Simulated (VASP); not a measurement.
# Ta2Al5: single point with PBE

The system is Ta2Al5.

```
Ta Al
1.0
     4.47817    0.00000    0.00000
    -2.23908    3.87820    0.00000
     0.00000    0.00000    8.16713
Ta Al
2 5
Direct
  0.66667 0.33333 0.42593
  0.33333 0.66667 0.29295
  0.66667 0.33333 0.07967
  0.66667 0.33333 0.76578
  0.00000 0.00000 0.19072
  0.00000 0.00000 0.52070
  0.33333 0.66667 0.63162
```

The cell was generated, and may not be a known phase.

| Item | Value |
| --- | --- |
| Program | VASP 6.6.1 |
| Task | single point |
| Functional | PBE |
| Potentials or basis | VASP PAW PBE potentials, release 64 (Ta_pv, Al) |
| Cutoff | 500 eV |
| k mesh | 5 × 5 × 2 |
| Occupations | gaussian, width 0.2 eV |
| Spin | no spin polarisation |
| Dipole correction | no |
| Further INCAR settings | ALGO = Normal; EDIFF = 1e-06; NBANDS = 28 |

```
Pressure               : 0.3 GPa
Largest force          : 0.050 eV/Å
Band gap on the k mesh : zero (an odd number of electrons rules out a gap without spin polarisation)
```

Forces on the atoms (eV/Å):
```
Ta   0.000  0.000  0.041
Ta   0.000  0.000  0.050
Al   0.000  0.000 -0.024
Al   0.000  0.000 -0.032
Al   0.000  0.000  0.002
Al   0.000  0.000 -0.013
Al   0.000  0.000 -0.024
```

Stress tensor (GPa, compression positive):
```
0.39 0.00 0.00
0.00 0.39 0.00
0.00 0.00 0.01
```

Levels at points of the mesh, in eV from the Fermi level:
| k point | band 15 | band 16 | band 17 | band 18 | band 19 | band 20 | band 21 | band 22 |
| --- | --- | --- | --- | --- | --- | --- | --- | --- |
| (0.00, 0.00, 0.00) | -1.65 | -0.66 | -0.66 | 0.55 | 0.55 | 0.69 | 1.35 | 2.41 |
| (0.00, 0.00, 0.50) | -0.70 | -0.65 | -0.65 | 0.24 | 0.82 | 0.82 | 1.90 | 2.25 |

Run time: 68 s on 1 thread of Intel Xeon 8481C (shared host), peak memory 0.27 GiB.

Caveat: the k points lie up to 0.38 Å⁻¹ apart, too coarse for converged energies and pressures of a metal; spin-orbit coupling is left out, which moves the levels of the heavy elements.
